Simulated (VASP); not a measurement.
# Si (P1) in VASP: single point with PBE

Aim: the single point of Si with PBE.

Program: VASP 6.6.1. These are calculated values, not measurements. Logs are shortened: lines on timing, memory, paths and dates and some standing lists are left out, and cuts for length are marked.

### Step 1. The cell of the first run

The typed cell holds 64 atoms: a = 10.862 Å, b = 10.862 Å, c = 10.862 Å, α = 90.00°, β = 90.00°, γ = 90.00°.

### Step 2. Single point, PBE

INCAR

```
PREC = Accurate ; ENCUT = 500
EDIFF = 1E-6 ; ISMEAR = 0
SIGMA = 0.01 ; LREAL = Auto
LASPH = True ; NELM = 120
ALGO = Normal ; ISIF = 2
LWAVE = False ; LCHARG = False
GGA = PE ; NBANDS = 166
GGA_COMPAT = False
```

KPOINTS

```
regular mesh
0
Gamma
  1 1 1
```

POSCAR

```
Si
1.0
   10.8620000000      0.0000000000      0.0000000000
    0.0000000000     10.8620000000      0.0000000000
    0.0000000000      0.0000000000     10.8620000000
Si
64
Direct
    0.0092064100      0.0055238400      0.0027619200
    0.1250000000      0.1250000000      0.1250000000
    0.0000000000      0.2500000000      0.2500000000
    0.1250000000      0.3750000000      0.3750000000
    0.2500000000      0.0000000000      0.2500000000
    0.3750000000      0.1250000000      0.3750000000
    0.2500000000      0.2500000000      0.0000000000
    0.3750000000      0.3750000000      0.1250000000
    0.0000000000      0.0000000000      0.5000000000
    0.1250000000      0.1250000000      0.6250000000
    0.0000000000      0.2500000000      0.7500000000
    0.1250000000      0.3750000000      0.8750000000
    0.2500000000      0.0000000000      0.7500000000
    0.3750000000      0.1250000000      0.8750000000
    0.2500000000      0.2500000000      0.5000000000
    0.3750000000      0.3750000000      0.6250000000
    0.0000000000      0.5000000000      0.0000000000
    0.1250000000      0.6250000000      0.1250000000
    0.0000000000      0.7500000000      0.2500000000
    0.1250000000      0.8750000000      0.3750000000
    0.2500000000      0.5000000000      0.2500000000
    0.3750000000      0.6250000000      0.3750000000
    0.2500000000      0.7500000000      0.0000000000
    0.3750000000      0.8750000000      0.1250000000
    0.0000000000      0.5000000000      0.5000000000
    0.1250000000      0.6250000000      0.6250000000
    0.0000000000      0.7500000000      0.7500000000
    0.1250000000      0.8750000000      0.8750000000
    0.2500000000      0.5000000000      0.7500000000
    0.3750000000      0.6250000000      0.8750000000
    0.2500000000      0.7500000000      0.5000000000
    0.3750000000      0.8750000000      0.6250000000
    0.5000000000      0.0000000000      0.0000000000
    0.6250000000      0.1250000000      0.1250000000
    0.5000000000      0.2500000000      0.2500000000
    0.6250000000      0.3750000000      0.3750000000
    0.7500000000      0.0000000000      0.2500000000
    0.8750000000      0.1250000000      0.3750000000
    0.7500000000      0.2500000000      0.0000000000
    0.8750000000      0.3750000000      0.1250000000
    0.5000000000      0.0000000000      0.5000000000
    0.6250000000      0.1250000000      0.6250000000
    0.5000000000      0.2500000000      0.7500000000
    0.6250000000      0.3750000000      0.8750000000
    0.7500000000      0.0000000000      0.7500000000
    0.8750000000      0.1250000000      0.8750000000
    0.7500000000      0.2500000000      0.5000000000
    0.8750000000      0.3750000000      0.6250000000
    0.5000000000      0.5000000000      0.0000000000
    0.6250000000      0.6250000000      0.1250000000
    0.5000000000      0.7500000000      0.2500000000
    0.6250000000      0.8750000000      0.3750000000
    0.7500000000      0.5000000000      0.2500000000
    0.8750000000      0.6250000000      0.3750000000
    0.7500000000      0.7500000000      0.0000000000
    0.8750000000      0.8750000000      0.1250000000
    0.5000000000      0.5000000000      0.5000000000
    0.6250000000      0.6250000000      0.6250000000
    0.5000000000      0.7500000000      0.7500000000
    0.6250000000      0.8750000000      0.8750000000
    0.7500000000      0.5000000000      0.7500000000
    0.8750000000      0.6250000000      0.8750000000
    0.7500000000      0.7500000000      0.5000000000
    0.8750000000      0.8750000000      0.6250000000
```

Potentials or basis: VASP PAW PBE potentials, release 64 (Si).

The run is started by

```sh
cat potpaw_PBE.64/Si/POTCAR > POTCAR
mpirun -np 1 vasp_gam > vasp.out
```

OUTCAR:

```text
PREC = Accurate
   ENCUT = 500
   EDIFF = 1E-6
   ISMEAR = 0
   LREAL = Auto
   LASPH = True
   NELM = 120
   ISIF = 2
   GGA = PE

 ion  position               nearest neighbor table
   1  0.009  0.006  0.003-   2 2.24  28 2.35  46 2.39  56 2.43
   2  0.125  0.125  0.125-   1 2.24   3 2.35   5 2.35   7 2.35
   3  0.000  0.250  0.250-   2 2.35   4 2.35  38 2.35  40 2.35
   4  0.125  0.375  0.375-   3 2.35  15 2.35  21 2.35  25 2.35
   5  0.250  0.000  0.250-   2 2.35   6 2.35  20 2.35  24 2.35
   6  0.375  0.125  0.375-   5 2.35  15 2.35  35 2.35  41 2.35
[... 56 lines left out ...]
  63  0.750  0.750  0.500-  52 2.35  54 2.35  58 2.35  64 2.35
  64  0.875  0.875  0.625-   9 2.35  27 2.35  45 2.35  63 2.35

  LATTYP: Found a simple cubic cell.
 ALAT       =    10.8620000000

  Lattice vectors:

 A1 = (  10.8620000000,   0.0000000000,   0.0000000000)
 A2 = (   0.0000000000,  10.8620000000,   0.0000000000)
 A3 = (   0.0000000000,   0.0000000000,  10.8620000000)

Analysis of symmetry for initial positions (statically):
=====================================================================
 Subroutine PRICEL returns:
 Original cell was already a primitive cell.

 Routine SETGRP: Setting up the symmetry group for a
 simple cubic supercell.

 Subroutine GETGRP returns: Found  1 space group operations
 (whereof  1 operations were pure point group operations)
 out of a pool of 48 trial point group operations.

The static configuration has the point symmetry C_1 .

Analysis of symmetry for dynamics (positions and initial velocities):
=====================================================================
 Subroutine PRICEL returns:
 Original cell was already a primitive cell.

 Routine SETGRP: Setting up the symmetry group for a
 simple cubic supercell.

 Subroutine GETGRP returns: Found  1 space group operations
 (whereof  1 operations were pure point group operations)
 out of a pool of 48 trial point group operations.

The dynamic configuration has the point symmetry C_1 .

 Subroutine INISYM returns: Found  1 space group operations
 (whereof  1 operations are pure point group operations),
 and found     1 'primitive' translations

----------------------------------------------------------------------------------------

                                     Primitive cell

  volume of cell :    1281.5318

  direct lattice vectors                    reciprocal lattice vectors
    10.862000000  0.000000000  0.000000000     0.092064077  0.000000000  0.000000000
     0.000000000 10.862000000  0.000000000     0.000000000  0.092064077  0.000000000
     0.000000000  0.000000000 10.862000000     0.000000000  0.000000000  0.092064077

  length of vectors
    10.862000000 10.862000000 10.862000000     0.092064077  0.092064077  0.092064077

  position of ions in fractional coordinates (direct lattice)
     0.009206410  0.005523840  0.002761920
     0.125000000  0.125000000  0.125000000
     0.000000000  0.250000000  0.250000000
     0.125000000  0.375000000  0.375000000
     0.250000000  0.000000000  0.250000000
     0.375000000  0.125000000  0.375000000
[... 56 lines left out ...]
     0.750000000  0.750000000  0.500000000
     0.875000000  0.875000000  0.625000000

  ion indices of the primitive-cell ions
   primitive index   ion index
                 1           1
                 2           2
                 3           3
                 4           4
                 5           5
                 6           6
[... 56 lines left out ...]
                63          63
                64          64

----------------------------------------------------------------------------------------

 KPOINTS: regular mesh

Automatic generation of k-mesh.
 Grid dimensions read from file:
 generate k-points for:    1    1    1

 Generating k-lattice:

  Cartesian coordinates                     Fractional coordinates (reciprocal lattice)
     0.092064077  0.000000000  0.000000000     1.000000000  0.000000000  0.000000000
     0.000000000  0.092064077  0.000000000     0.000000000  1.000000000  0.000000000
     0.000000000  0.000000000  0.092064077     0.000000000  0.000000000  1.000000000

  Length of vectors
     0.092064077  0.092064077  0.092064077

  Shift w.r.t. Gamma in fractional coordinates (k-lattice)
     0.000000000  0.000000000  0.000000000

 Subroutine IBZKPT returns following result:
 ===========================================

 Found      1 irreducible k-points:

 Following reciprocal coordinates:
            Coordinates               Weight
  0.000000  0.000000  0.000000      1.000000
   k-points           NKPTS =      1   k-points in BZ     NKDIM =      1   number of bands    NBANDS=    166
   number of dos      NEDOS =    301   number of ions     NIONS =     64
   total plane-waves  NPLWV = 512000
   dimension x,y,z NGX =    80 NGY =   80 NGZ =   80
   dimension x,y,z NGXF=   160 NGYF=  160 NGZF=  160
   ions per type =              64
   NGX,Y,Z   is equivalent  to a cutoff of  12.24, 12.24, 12.24 a.u.
   NGXF,Y,Z  is equivalent  to a cutoff of  24.49, 24.49, 24.49 a.u.
 SYSTEM =  unknown system
   PREC   = accura    normal or accurate (medium, high low for compatibility)
   ISTART =      0    job   : 0-new  1-cont  2-samecut
   ICHARG =      2    charge: 1-file 2-atom 10-const
   ISPIN  =      1    spin polarized calculation?
   LNONCOLLINEAR =      F non collinear calculations
   LSORBIT =      F    spin-orbit coupling
   LASPH  =      T    aspherical Exc in radial PAW
   ENCUT  =  500.0 eV  36.75 Ry    6.06 a.u.  19.80 19.80 19.80*2*pi/ulx,y,z
   NELM   =    120;   NELMIN=  2; NELMDL= -5     # of ELM steps
   EDIFF  = 0.1E-05   stopping-criterion for ELM
   LREAL  =      T    real-space projection
   EDIFFG = 0.1E-04   stopping-criterion for IOM
   NSW    =      0    number of steps for IOM
   IBRION =     -1    ionic relax: 0-MD 1-quasi-New 2-CG
   NFREE  =      0    steps in history (QN), initial steepest desc. (CG)
   ISIF   =      2    stress and relaxation
   ISYM   =      2    0-nonsym 1-usesym 2-fastsym
   POTIM  = 0.5000    time-step for ionic-motion
   TEBEG  =    0.0;   TEEND  =   0.0 temperature during run
   PSTRESS=    0.0 pullay stress
   NELECT =     256.0000    total number of electrons
   NUPDOWN=      -1.0000    fix difference up-down
   EMIN   =  10.00;   EMAX   =-10.00  energy-range for DOS
   EFERMI =   0.00;   METHOD = LEGACY
   ISMEAR =     0;   SIGMA  =   0.01  broadening in eV -4-tet -1-fermi 0-gaus
   EFERMI_NEDOS =   21; number of points for ismear=-14 and -15
   IALGO  =     38    algorithm
   IMIX   =      4    mixing-type and parameters
     AMIX     =   0.40;   BMIX     =  1.00
     AMIX_MAG =   1.60;   BMIX_MAG =  1.00
  volume/ion in A,a.u.               =      20.02       135.13
  Fermi-wavevector in a.u.,A,eV,Ry     =   0.956999  1.808467 12.460868  0.915848
  Thomas-Fermi vector in A             =   2.085978
   LORBIT       =      0    0 simple, 1 ext, 2 COOP (PROOUT), +10 PAW based schemes
   GGA     = PE    functional components
   LHFCALC =     F    Hartree Fock is set to
   AEXX    =    0.0000 exact exchange contribution
   IVDW    =     0    specifies the selected vdW correction
   LEPSILON=     F    determine dielectric tensor
   LRPA    =     F    only Hartree local field effects (RPA)
 non-spin polarized calculation
 Gauss-broadening in eV      SIGMA  =   0.01
  energy-cutoff  :      500.00
  volume of cell :     1281.53
 maximum number of plane-waves:     16266
 NGX is ok and might be reduce to    80

 number of electron     256.0000031 magnetization

 Free energy of the ion-electron system (eV)
  ---------------------------------------------------
  ext. energy  EPLUGINS =         0.00000000
  ---------------------------------------------------
  free energy    TOTEN  =      -340.13684824 eV

  energy without entropy =     -340.13684824  energy(sigma->0) =     -340.13684824

 E-fermi :   5.9436     XC(G=0):  -9.3786

 val. band max:        5.8935172719   @ k =   0.0000   0.0000   0.0000
 cond. band min:       6.5466404788   @ k =   0.0000   0.0000   0.0000
 fundamental gap:      0.6531232069
 Fermi energy:         5.9436163685

 k-point     1 :       0.0000    0.0000    0.0000
  band No.  band energies     occupation
      1      -6.0921      2.00000
      2      -5.0373      2.00000
      3      -5.0089      2.00000
      4      -5.0084      2.00000
      5      -5.0083      2.00000
      6      -5.0040      2.00000
[... 132 lines left out ...]
    139       6.9959      0.00000
    140       7.0067      0.00000
 [bands above 140 left out]

------------------------ aborting loop because EDIFF is reached ----------------------------------------

  FORCE on cell =-STRESS in cart. coord.  units (eV):
  Direction    XX          YY          ZZ          XY          YZ          ZX
  --------------------------------------------------------------------------------------
  -------------------------------------------------------------------------------------
  Total       22.4168401     22.5363088     22.5892458      0.4441574      1.0400231      0.6721928
  in kB       28.0256427     28.1750030     28.2411852      0.5552878      1.3002419      0.8403788
  external PRESSURE =      28.1472770 kB  Pullay stress =       0.0000000 kB

 VOLUME and BASIS-vectors are now :
 -----------------------------------------------------------------------------
  energy-cutoff  :      500.00
  volume of cell :     1281.53
      direct lattice vectors                 reciprocal lattice vectors
    10.862000000  0.000000000  0.000000000     0.092064077  0.000000000  0.000000000
     0.000000000 10.862000000  0.000000000     0.000000000  0.092064077  0.000000000
     0.000000000  0.000000000 10.862000000     0.000000000  0.000000000  0.092064077

 POSITION                                       TOTAL-FORCE (eV/Angst)
 -----------------------------------------------------------------------------------
      0.10000      0.06000      0.03000        -1.423111     -0.932336     -0.619701
      1.35775      1.35775      1.35775         0.650664      0.620578      0.600109
      0.00000      2.71550      2.71550        -0.038169      0.004754      0.006263
      1.35775      4.07325      4.07325         0.016762      0.000049     -0.000025
      2.71550      0.00000      2.71550         0.016512     -0.014059      0.020740
      4.07325      1.35775      4.07325         0.003091      0.007190      0.002954
[... 56 lines left out ...]
      8.14650      8.14650      5.43100        -0.003223     -0.005583     -0.001316
      9.50425      9.50425      6.78875        -0.003006      0.001079     -0.007263
 -----------------------------------------------------------------------------------
    total drift:                                0.004702     -0.001024     -0.003643

  FREE ENERGIE OF THE ION-ELECTRON SYSTEM (eV)
  ---------------------------------------------------
  free  energy   TOTEN  =      -340.1368482449 eV

  energy  without entropy=     -340.1368482449  energy(sigma->0) =     -340.13684824
```

Run time: 5.1 min. Hardware: 1 thread of Intel Xeon 8481C, shared host; peak memory 0.9 GiB.

What came out:

```yaml
Free_energy: -340.1368 eV
Pressure: 2.8 GPa
Largest_force: 1.811 eV/Å
Band_gap_on_the_k_mesh: 0.65 eV
```

Forces on the atoms (eV/Å):
```
Si  -1.423 -0.932 -0.620
Si   0.651  0.621  0.600
Si  -0.038  0.005  0.006
Si   0.017  0.000  0.000
Si   0.017 -0.014  0.021
Si   0.003  0.007  0.003
Si   0.027  0.030  0.004
Si   0.005  0.005  0.000
Si   0.007  0.004  0.001
Si   0.000  0.004  0.008
Si  -0.052  0.012 -0.019
Si  -0.009 -0.003 -0.003
Si   0.014 -0.037 -0.025
Si  -0.001 -0.009  0.000
Si  -0.004 -0.006  0.000
Si  -0.001  0.002 -0.009
Si   0.007  0.002  0.002
Si   0.000  0.006  0.007
Si  -0.045 -0.008  0.000
Si  -0.009 -0.006 -0.002
Si  -0.002  0.000 -0.006
Si  -0.004 -0.008  0.001
Si   0.004 -0.016 -0.019
Si   0.001  0.000 -0.009
Si  -0.027  0.004  0.002
Si   0.023  0.007  0.007
Si  -0.058  0.027  0.029
Si   0.132  0.062  0.029
Si   0.002 -0.001  0.006
Si   0.002 -0.003  0.007
Si   0.004  0.006 -0.001
Si   0.004  0.013 -0.005
Si   0.003  0.004  0.002
Si   0.005  0.004  0.007
Si  -0.001 -0.002 -0.004
Si  -0.007 -0.005 -0.003
Si   0.002 -0.021 -0.012
Si  -0.006 -0.010  0.001
Si  -0.001 -0.010 -0.010
Si  -0.003  0.003 -0.009
Si   0.006 -0.016  0.002
Si   0.007  0.016  0.007
Si  -0.001  0.002  0.003
Si   0.000 -0.001  0.004
Si   0.028 -0.042  0.032
Si   0.277 -0.067  0.190
Si   0.003  0.006  0.000
Si   0.019  0.004 -0.005
Si   0.006  0.004 -0.008
Si   0.007  0.007  0.011
Si  -0.001  0.001  0.004
Si   0.000  0.009 -0.001
Si   0.002  0.000  0.006
Si   0.017 -0.002  0.002
Si   0.030  0.032 -0.031
Si   0.376  0.323 -0.194
Si   0.005  0.003  0.002
Si   0.002  0.005  0.008
Si  -0.002 -0.001 -0.003
Si  -0.004 -0.006 -0.003
Si  -0.001 -0.002 -0.005
Si  -0.006 -0.006  0.001
Si  -0.003 -0.006 -0.001
Si  -0.003  0.001 -0.007
```

Caveat: the k points lie up to 0.58 Å⁻¹ apart; forces of over 1 eV/Å act on the atoms, so gaps and moduli don't describe the material at rest.
